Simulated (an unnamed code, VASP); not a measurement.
**Two plane-wave programs on MgTe**

The input POSCAR:

```
MgTe
1.0
    4.5606547235      0.0000000000      0.0000000000
   -2.2803273617      3.9496428484      0.0000000000
    0.0000000000      0.0000000000      7.4123107801
Mg Te
2 2
Direct
    0.3333333333      0.6666666667      0.0001129065
    0.6666666667      0.3333333333      0.5001129065
    0.3333333333      0.6666666667      0.3768870935
    0.6666666667      0.3333333333      0.8768870935
```

INCAR.step1

```
SYSTEM = MgTe
  ALGO = Normal
  EDIFF = 1E-5
  ENCUT = 520
  GGA = PE
  GGA_COMPAT = .False.
  ISIF = 2
  ISMEAR = 0
  LASPH = .True.
  LREAL = .False.
  LWAVE = .True.
  NBANDS = 16
  NELM = 120
  PREC = Accurate
  SIGMA = 0.01
```

INCAR.step2

```
SYSTEM = MgTe
  AEXX = 0.25
  ALGO = Normal
  EDIFF = 1E-6
  ENCUT = 520
  GGA = PE
  GGA_COMPAT = .False.
  ISIF = 2
  ISMEAR = 0
  ISTART = 1
  LASPH = .True.
  LCHARG = .True.
  LELF = .True.
  LHFCALC = .True.
  LREAL = .False.
  LVHAR = .True.
  LWAVE = .False.
  NBANDS = 16
  NELM = 120
  PREC = Accurate
  PRECFOCK = Normal
  SIGMA = 0.01
```

The input KPOINTS:

```
k-points
0
Gamma
  6 6 2
  0 0 0
```

Input for the unnamed code:

```yaml
crystal:
  lattice:
    - [4.5606547235, 0.0, 0.0]
    - [-2.2803273617, 3.9496428484, 0.0]
    - [0.0, 0.0, 7.4123107801]
  atoms:
    - { symbol: Mg, position: [0.3333333333, 0.6666666667, 0.0001129065] }
    - { symbol: Mg, position: [0.6666666667, 0.3333333333, 0.5001129065] }
    - { symbol: Te, position: [0.3333333333, 0.6666666667, 0.3768870935] }
    - { symbol: Te, position: [0.6666666667, 0.3333333333, 0.8768870935] }
basis:
  ecutwfc: 420
kpoints:
  mp_grid: { grid: [6, 6, 2] }
  band_path:
    path:
      - [0.0, 0.0, 0.0]
      - [0.5, 0.0, 0.0]
      - [0.3333333333, 0.3333333333, 0.0]
      - [0.0, 0.0, 0.5]
      - [0.5, 0.0, 0.5]
      - [0.3333333333, 0.3333333333, 0.5]
    npoints: 1
hamiltonian:
  xc: pbe0
  pseudopotentials: { kind: paw, paw: { folder: soft_1 } }
scf:
  occupations: { method: fixed }
  n_extra_bands: 5
output:
  forces: true
  stress: true
  eigenvalues: true
```

Alike in both runs: task single point; functional PBE0; k mesh 6 × 6 × 2; no spin polarisation.

|  | VASP | unnamed code |
| --- | --- | --- |
| version | VASP 6.6.1 | unnamed code |
| potentials or method | VASP PAW PBE potentials, release 64 (Mg, Te) | scalar-relativistic, plane waves, PAW |
| plane-wave cutoff (eV) | 520 | 420 |
| occupations | gaussian, width 0.01 eV | fixed |
| valence electrons in the cell | 16 | 52 |

```tsv
	VASP	unnamed code	unnamed code less VASP
gap on the k mesh at the Fermi level (eV)	3.93	4.02	+0.092
least direct gap on the mesh (eV)	3.93	4.02	+0.092
pressure (GPa)	0.2	0.4	+0.21
```

VASP's potentials hold 16 valence electrons a cell and the unnamed code's 52, so a difference there can come from the potentials and not from the codes. The unnamed code's warnings: stress exchange threshold loose, stress scf threshold loose.

The k mesh is coarse, so the values compare programs but aren't converged. Spin-orbit coupling is off throughout.

Run times:

|  | unnamed code | VASP |
| --- | --- | --- |
| wall time | 97 s | not given |
| run on | 4 threads | 1 core |
| processor | Intel Xeon Platinum 8175M (Skylake/Cascade Lake) | Intel Xeon 8259CL |
| launch command | `dft run input.yaml --threads 4 --pin off --max-ram 12288MiB --backend cpu --events-out ev --progress --plain --runs-dir out` | `mpirun -np 1 vasp_std > vasp.out` |

Each run was timed once on a shared host, so it is rough. A time includes anything else that the run computed. The unnamed code was a development build.
